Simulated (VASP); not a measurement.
# Cu: relaxation of cell and atoms with r2SCAN

Crystal: Cu.

```
CELL_PARAMETERS angstrom
2.56000 0.00000 0.00000
-1.28000 2.21703 0.00000
0.00000 0.00000 4.18048
ATOMIC_POSITIONS crystal
Cu 0.33333 0.66667 0.25000
Cu 0.66667 0.33333 0.75000
```

This isn't the form of Cu at room conditions, which is fcc.

```yaml
Program: VASP 6.6.1
Task: relaxation of cell and atoms
Functional: r2SCAN
Potentials_or_basis: VASP PAW PBE potentials, release 64 (Cu)
Cutoff: 660 eV
k_mesh: 19 × 19 × 11
Occupations: fermi-dirac, width 0.05 eV
Spin: no spin polarisation
Dipole_correction: no
Further_INCAR_settings: ALGO = Normal; EDIFF = 1e-07; IBRION = 2; EDIFFG = -0.02; NSW = 80; ISIF = 3
```

```yaml
Relaxed_volume: 11.48 Å³/atom
Relaxed_cell: a = 2.523 Å, b = 2.523 Å, c = 4.164 Å, α = 90.00°, β = 90.00°, γ = 120.00°
Space_group_after_relaxing_to_0.1_Å: P6_3/mmc (No. 194)
Energy_gained_by_relaxing: 6.2 meV/atom
Ionic_steps: 6
Pressure_after_relaxing: 0.1 GPa
Band_gap_on_the_k_mesh: zero (bands 11 and 12 overlap by 5.84 eV)
```

Stress tensor (GPa, compression positive):
```
0.03 0.00 0.00
0.00 0.03 0.00
0.00 0.00 0.10
```

Step by step:
```tsv
step	energy change (eV)	largest force (eV/Å)	pressure (GPa)	volume (Å³)
1	0.0000	0.0000	-4.76	23.73
2	-0.0079	0.0000	3.17	22.54
3	-0.0120	0.0000	0.01	22.97
4	-0.0120	0.0000	0.10	22.95
5	-0.0123	0.0000	0.08	22.96
6	-0.0124	0.0000	0.05	22.96
```

Final structure:
```
Cu
1.0
     2.52329    0.00000    0.00000
    -1.26164    2.18523    0.00000
     0.00000    0.00000    4.16432
Cu
2
Direct
  0.33333 0.66667 0.25000
  0.66667 0.33333 0.75000
```

Levels at points of the mesh, in eV from the Fermi level:
```csv
k point,band 8,band 9,band 10,band 11,band 12,band 13,band 14,band 15
"(0.00, 0.00, 0.00)",-2.67,-2.67,-1.92,-1.92,-1.27,3.92,22.50,23.42
```

Run time: 34 min on 1 thread of Intel(R) Xeon(R) Platinum 8259CL CPU @ 2.50GHz (Skylake/Cascade Lake), on a shared host, peak memory 0.25 GiB.

Caveat: the PAW data sets were made with another functional, which shifts forces and pressure a little.
